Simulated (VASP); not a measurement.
# ZrTiGe (P1) in VASP: density of states with PBE

Aim: the density of states of ZrTiGe with PBE.

Everything below comes from runs of VASP 6.6.1. Logs are shortened: lines on timing, memory, paths and dates and some standing lists are left out, and cuts for length are marked.

### Step 1. The cell of the first run

The typed cell holds 6 atoms: a = 3.910 Å, b = 3.842 Å, c = 7.361 Å, α = 89.44°, β = 88.89°, γ = 90.42°.

### Step 2. Density of states, PBE

The input, POSCAR:

```
ZrTiGe
1.0
    3.9100600000     -0.0143270000      0.0378330000
   -0.0143270000      3.8422340000      0.0190280000
    0.0711260000      0.0357740000      7.3603000000
Zr Ge Ti
2 2 2
Direct
    0.2533420000      0.2274880000      0.6592790000
    0.7305880000      0.7472280000      0.3383120000
    0.2230680000      0.2649140000      0.2412490000
    0.7517510000      0.7278040000      0.7593590000
    0.7462800000      0.2556990000      0.0101540000
    0.2519250000      0.7908780000      0.0024530000
```

The input, INCAR.step1:

```
PREC = Accurate ; ENCUT = 520
EDIFF = 1E-7 ; ISMEAR = -1
SIGMA = 0.1 ; LREAL = False
LASPH = True ; NELM = 100
ALGO = Normal ; ISIF = 2
LWAVE = False ; LCHARG = True
LMAXMIX = 4 ; GGA = PE
NBANDS = 47
```

The input, KPOINTS.step1:

```
Automatic mesh
0
Gamma
  5 5 3
  0 0 0.5
```

The input, INCAR.step2:

```
PREC = Accurate ; ENCUT = 520
EDIFF = 1E-7 ; ISMEAR = -5
SIGMA = 0.1 ; LREAL = False
LASPH = True ; NELM = 100
ALGO = Normal ; ISIF = 2
LWAVE = False ; LCHARG = False
LMAXMIX = 4 ; GGA = PE
LORBIT = 10 ; NEDOS = 1001
ICHARG = 11
```

The input, KPOINTS.step2:

```
Automatic mesh
0
Gamma
  8 8 5
```

Potentials or basis: VASP PAW PBE potentials, release 64 (Zr_sv, Ge_d, Ti_sv).

Launch:

```bash
> cat potpaw_PBE.64/Zr_sv/POTCAR potpaw_PBE.64/Ge_d/POTCAR potpaw_PBE.64/Ti_sv/POTCAR > POTCAR
> cp INCAR.step1 INCAR
> cp KPOINTS.step1 KPOINTS
> mpirun -np 1 vasp_std > vasp.out
> cp INCAR.step2 INCAR
> cp KPOINTS.step2 KPOINTS
> mpirun -np 1 vasp_std > vasp.out
```

OUTCAR:

```text
PREC = Accurate
   ENCUT = 520
   EDIFF = 1E-7
   ISMEAR = -5
   LREAL = False
   LASPH = True
   NELM = 100
   ISIF = 2
   GGA = PE
   LORBIT = 10
   ICHARG = 11

 ion  position               nearest neighbor table
   1  0.253  0.227  0.659-   4 2.82   4 2.84   4 2.85   4 2.85   6 3.02   3 3.08   5 3.23   5 3.25
                             6 3.34   2 3.53   2 3.57   2 3.66   2 3.73
   2  0.731  0.747  0.338-   3 2.77   3 2.81   3 2.84   3 2.91   5 3.08   5 3.09   4 3.10   6 3.13
                             6 3.18   1 3.53   1 3.57   1 3.66   1 3.73
   3  0.223  0.265  0.241-   6 2.55   5 2.55   5 2.64   6 2.67   2 2.77   2 2.81   2 2.84   2 2.91
                             1 3.08
   4  0.752  0.728  0.759-   5 2.58   6 2.64   6 2.69   5 2.76   1 2.82   1 2.84   1 2.85   1 2.85
                             2 3.10
   5  0.746  0.256  0.010-   3 2.55   4 2.58   6 2.62   3 2.64   6 2.67   4 2.76   6 2.83   6 2.84
                             2 3.08   2 3.09   1 3.23   1 3.25
   6  0.252  0.791  0.002-   3 2.55   5 2.62   4 2.64   3 2.67   5 2.67   4 2.69   5 2.83   5 2.84
                             1 3.02   2 3.13   2 3.18   1 3.34

  LATTYP: Found a triclinic cell.
 ALAT       =     5.4619447801
 B/A-ratio  =     0.7034688159
 C/A-ratio  =     1.5381608314
 COS(alpha) =     0.0051466752
 COS(beta)  =     0.3489474856
 COS(gamma) =     0.6982107991

  Lattice vectors:

 A1 = (   3.8957330000,   3.8279070000,   0.0568610000)
 A2 = (  -0.0143270000,   3.8422340000,   0.0190280000)
 A3 = (   3.9811860000,   0.0214470000,   7.3981330000)

Analysis of symmetry for initial positions (statically):
=====================================================================
 Subroutine PRICEL returns:
 Original cell was already a primitive cell.

 Routine SETGRP: Setting up the symmetry group for a
 triclinic supercell.

 Subroutine GETGRP returns: Found  1 space group operations
 (whereof  1 operations were pure point group operations)
 out of a pool of  2 trial point group operations.

The static configuration has the point symmetry C_1 .

Analysis of symmetry for dynamics (positions and initial velocities):
=====================================================================
 Subroutine PRICEL returns:
 Original cell was already a primitive cell.

 Routine SETGRP: Setting up the symmetry group for a
 triclinic supercell.

 Subroutine GETGRP returns: Found  1 space group operations
 (whereof  1 operations were pure point group operations)
 out of a pool of  2 trial point group operations.

The dynamic configuration has the point symmetry C_1 .

 Subroutine INISYM returns: Found  1 space group operations
 (whereof  1 operations are pure point group operations),
 and found     1 'primitive' translations

----------------------------------------------------------------------------------------

                                     Primitive cell

  volume of cell :     110.5619

  direct lattice vectors                    reciprocal lattice vectors
     3.910060000 -0.014327000  0.037833000     0.255778052  0.000966014 -0.002476397
    -0.014327000  3.842234000  0.019028000     0.000966015  0.260275165 -0.001274376
     0.071126000  0.035774000  7.360300000    -0.001317233 -0.000677834  0.135880051

  length of vectors
     3.910269275  3.842307827  7.360730587     0.255791864  0.260280078  0.135888126

  position of ions in fractional coordinates (direct lattice)
     0.253342000  0.227488000  0.659279000
     0.730588000  0.747228000  0.338312000
     0.223068000  0.264914000  0.241249000
     0.751751000  0.727804000  0.759359000
     0.746280000  0.255699000  0.010154000
     0.251925000  0.790878000  0.002453000

  ion indices of the primitive-cell ions
   primitive index   ion index
                 1           1
                 2           2
                 3           3
                 4           4
                 5           5
                 6           6

----------------------------------------------------------------------------------------

 KPOINTS: Automatic mesh

Automatic generation of k-mesh.
 Grid dimensions read from file:
 generate k-points for:    8    8    5

 Generating k-lattice:

  Cartesian coordinates                     Fractional coordinates (reciprocal lattice)
     0.031972256  0.000120752 -0.000309550     0.125000000 -0.000000000  0.000000000
     0.000120752  0.032534396 -0.000159297     0.000000000  0.125000000 -0.000000000
    -0.000263447 -0.000135567  0.027176010     0.000000000  0.000000000  0.200000000

  Length of vectors
     0.031973983  0.032535010  0.027177625

  Shift w.r.t. Gamma in fractional coordinates (k-lattice)
     0.000000000  0.000000000  0.000000000

 TETIRR: Found    960 inequivalent tetrahedra from     1920

 Subroutine IBZKPT returns following result:
 ===========================================

 Found    162 irreducible k-points:

 Following reciprocal coordinates:
            Coordinates               Weight
  0.000000  0.000000  0.000000      1.000000
  0.125000 -0.000000 -0.000000      2.000000
  0.250000 -0.000000 -0.000000      2.000000
  0.375000  0.000000  0.000000      2.000000
  0.500000 -0.000000 -0.000000      1.000000
 -0.000000  0.125000  0.000000      2.000000
[... 16 lines left out ...]
  0.125000  0.375000  0.000000      2.000000
  0.250000  0.375000  0.000000      2.000000
 [... further k-points ...]
   k-points           NKPTS =    162   k-points in BZ     NKDIM =    162   number of bands    NBANDS=     45
   number of dos      NEDOS =   1001   number of ions     NIONS =      6
   total plane-waves  NPLWV =  50400
   dimension x,y,z NGX =    30 NGY =   30 NGZ =   56
   dimension x,y,z NGXF=    60 NGYF=   60 NGZF=  112
   ions per type =               2   2   2
   NGX,Y,Z   is equivalent  to a cutoff of  12.75, 12.98, 12.65 a.u.
   NGXF,Y,Z  is equivalent  to a cutoff of  25.51, 25.96, 25.30 a.u.
 SYSTEM =  unknown system
   PREC   = accura    normal or accurate (medium, high low for compatibility)
   ISTART =      0    job   : 0-new  1-cont  2-samecut
   ICHARG =     11    charge: 1-file 2-atom 10-const
   ISPIN  =      1    spin polarized calculation?
   LNONCOLLINEAR =      F non collinear calculations
   LSORBIT =      F    spin-orbit coupling
   LASPH  =      T    aspherical Exc in radial PAW
   ENCUT  =  520.0 eV  38.22 Ry    6.18 a.u.   7.27  7.14 13.69*2*pi/ulx,y,z
   NELM   =    100;   NELMIN=  2; NELMDL=  0     # of ELM steps
   EDIFF  = 0.1E-06   stopping-criterion for ELM
   LREAL  =      F    real-space projection
   EDIFFG = 0.1E-05   stopping-criterion for IOM
   NSW    =      0    number of steps for IOM
   IBRION =     -1    ionic relax: 0-MD 1-quasi-New 2-CG
   NFREE  =      0    steps in history (QN), initial steepest desc. (CG)
   ISIF   =      2    stress and relaxation
   ISYM   =      2    0-nonsym 1-usesym 2-fastsym
   POTIM  = 0.5000    time-step for ionic-motion
   TEBEG  =    0.0;   TEEND  =   0.0 temperature during run
   PSTRESS=    0.0 pullay stress
   NELECT =      76.0000    total number of electrons
   NUPDOWN=      -1.0000    fix difference up-down
   EMIN   =  10.00;   EMAX   =-10.00  energy-range for DOS
   EFERMI =   0.00;   METHOD = LEGACY
   ISMEAR =    -5;   SIGMA  =   0.10  broadening in eV -4-tet -1-fermi 0-gaus
   EFERMI_NEDOS =   21; number of points for ismear=-14 and -15
   IALGO  =     38    algorithm
   IMIX   =      4    mixing-type and parameters
     AMIX     =   0.40;   BMIX     =  1.00
     AMIX_MAG =   1.60;   BMIX_MAG =  1.00
  volume/ion in A,a.u.               =      18.43       124.35
  Fermi-wavevector in a.u.,A,eV,Ry     =   1.444810  2.730296 28.401846  2.087477
  Thomas-Fermi vector in A             =   2.563063
   LORBIT       =     10    0 simple, 1 ext, 2 COOP (PROOUT), +10 PAW based schemes
   GGA     = PE    functional components
   LHFCALC =     F    Hartree Fock is set to
   AEXX    =    0.0000 exact exchange contribution
   IVDW    =     0    specifies the selected vdW correction
   LEPSILON=     F    determine dielectric tensor
   LRPA    =     F    only Hartree local field effects (RPA)
 non-spin polarized calculation
 Fermi weights with tetrahedron method with Bloechl corrections
  energy-cutoff  :      520.00
  volume of cell :      110.56
 maximum number of plane-waves:      2995
 NGX is ok and might be reduce to    30

 number of electron      76.0000007 magnetization

 Free energy of the ion-electron system (eV)
  ---------------------------------------------------
  ext. energy  EPLUGINS =         0.00000000
  ---------------------------------------------------
  free energy    TOTEN  =       -45.59091220 eV

  energy without entropy =      -45.59091220  energy(sigma->0) =      -45.59091220

 E-fermi :   8.5626     XC(G=0): -11.5732

 val. band max:        8.6697957211   @ k =   0.5000   0.0000   0.4000
 cond. band min:       8.4903375964   @ k =   0.3750   0.2500   0.4000
 fundamental gap:     -0.1794581247
 Fermi energy:         8.5625537963

 k-point     1 :       0.0000    0.0000    0.0000
  band No.  band energies     occupation
      1     -47.8967      2.00000
      2     -47.7237      2.00000
      3     -40.3194      2.00000
      4     -40.2484      2.00000
      5     -24.3956      2.00000
      6     -24.3534      2.00000
[... 37 lines left out ...]
     44      10.7362      0.00000
     45      11.0511      0.00000

 k-point     2 :       0.1250   -0.0000   -0.0000
  band No.  band energies     occupation
      1     -47.8901      2.00000
      2     -47.7302      2.00000
      3     -40.3187      2.00000
      4     -40.2480      2.00000
      5     -24.3795      2.00000
      6     -24.3373      2.00000
[... 37 lines left out ...]
     44      11.0016      0.00000
     45      11.1316      0.00000

 k-point     3 :       0.2500   -0.0000   -0.0000
  band No.  band energies     occupation
      1     -47.8714      2.00000
      2     -47.7487      2.00000
      3     -40.3169      2.00000
      4     -40.2471      2.00000
      5     -24.3340      2.00000
      6     -24.2925      2.00000
[... 37 lines left out ...]
     44      10.8607      0.00000
     45      11.1037      0.00000

 k-point     4 :       0.3750    0.0000    0.0000
  band No.  band energies     occupation
      1     -47.8436      2.00000
      2     -47.7763      2.00000
      3     -40.3151      2.00000
      4     -40.2462      2.00000
      5     -24.2701      2.00000
      6     -24.2342      2.00000
[... 901 lines left out ...]
     44      10.8268      0.00000
     45      11.1256      0.00000

 k-point    23 :       0.1250    0.3750    0.0000
  band No.  band energies     occupation
      1     -47.8495      2.00000
      2     -47.7695      2.00000
      3     -40.3136      2.00000
      4     -40.2450      2.00000
      5     -24.3350      2.00000
      6     -24.2098      2.00000
[... 37 lines left out ...]
     44      10.8697      0.00000
     45      11.0636      0.00000

 k-point    24 :       0.2500    0.3750    0.0000
  band No.  band energies     occupation
      1     -47.8391      2.00000
      2     -47.7792      2.00000
      3     -40.3122      2.00000
      4     -40.2438      2.00000
      5     -24.4139      2.00000
      6     -24.2942      2.00000
[... 37 lines left out ...]
     44      10.9817      0.00000
     45      11.3142      0.00000

 [... further k-points ...]

------------------------ aborting loop because EDIFF is reached ----------------------------------------

  FORCE on cell =-STRESS in cart. coord.  units (eV):
  Direction    XX          YY          ZZ          XY          YZ          ZX
  --------------------------------------------------------------------------------------
  -------------------------------------------------------------------------------------
  Total        0.8499281      1.2540010      1.9534498      0.1638799     -0.1851308     -0.5640711
  in kB       12.3164966     18.1720063     28.3078732      2.3748192     -2.6827720     -8.1740787
  external PRESSURE =      19.5987920 kB  Pullay stress =       0.0000000 kB

 VOLUME and BASIS-vectors are now :
 -----------------------------------------------------------------------------
  energy-cutoff  :      520.00
  volume of cell :      110.56
      direct lattice vectors                 reciprocal lattice vectors
     3.910060000 -0.014327000  0.037833000     0.255778052  0.000966014 -0.002476397
    -0.014327000  3.842234000  0.019028000     0.000966015  0.260275165 -0.001274376
     0.071126000  0.035774000  7.360300000    -0.001317233 -0.000677834  0.135880051

 POSITION                                       TOTAL-FORCE (eV/Angst)
 -----------------------------------------------------------------------------------
      1.03422      0.89402      4.86640        -0.056802      0.413717     -1.051106
      2.87000      2.87266      2.53194        -0.075003      0.425184      1.398459
      0.88557      1.02330      1.78915         0.600171     -0.017901      1.890755
      2.98297      2.81279      5.63140         0.029444      0.516902     -1.328689
      2.91506      0.97213      0.10784        -0.216981      0.189133     -0.601849
      0.97389      3.03522      0.04263        -0.280829     -1.527035     -0.307571
 -----------------------------------------------------------------------------------
    total drift:                               -0.000285     -0.000149      0.012579

  FREE ENERGIE OF THE ION-ELECTRON SYSTEM (eV)
  ---------------------------------------------------
  free  energy   TOTEN  =       -45.5909121956 eV

  energy  without entropy=      -45.5909121956  energy(sigma->0) =      -45.59091220

 total charge

# of ion       s       p       d       tot
------------------------------------------
    1        2.158   5.976   1.553   9.687
    2        2.162   5.978   1.578   9.718
    3        1.116   1.443  10.035  12.594
    4        1.113   1.406  10.023  12.542
    5        2.214   6.159   2.004  10.376
    6        2.216   6.158   1.999  10.372
--------------------------------------------------
tot         10.979  27.120  27.191  65.290
```

Wall time 7.9 min (1 thread of AMD EPYC 9R45 (Zen 5), shared host); peak memory 0.71 GiB.

What came out:

```
Valence electrons inside the program's atomic spheres : Zr 9.69, 9.72; Ge 12.59, 12.54; Ti 10.38, 10.37
```

Caveat: tetrahedron occupations give inexact forces and stress in metals.
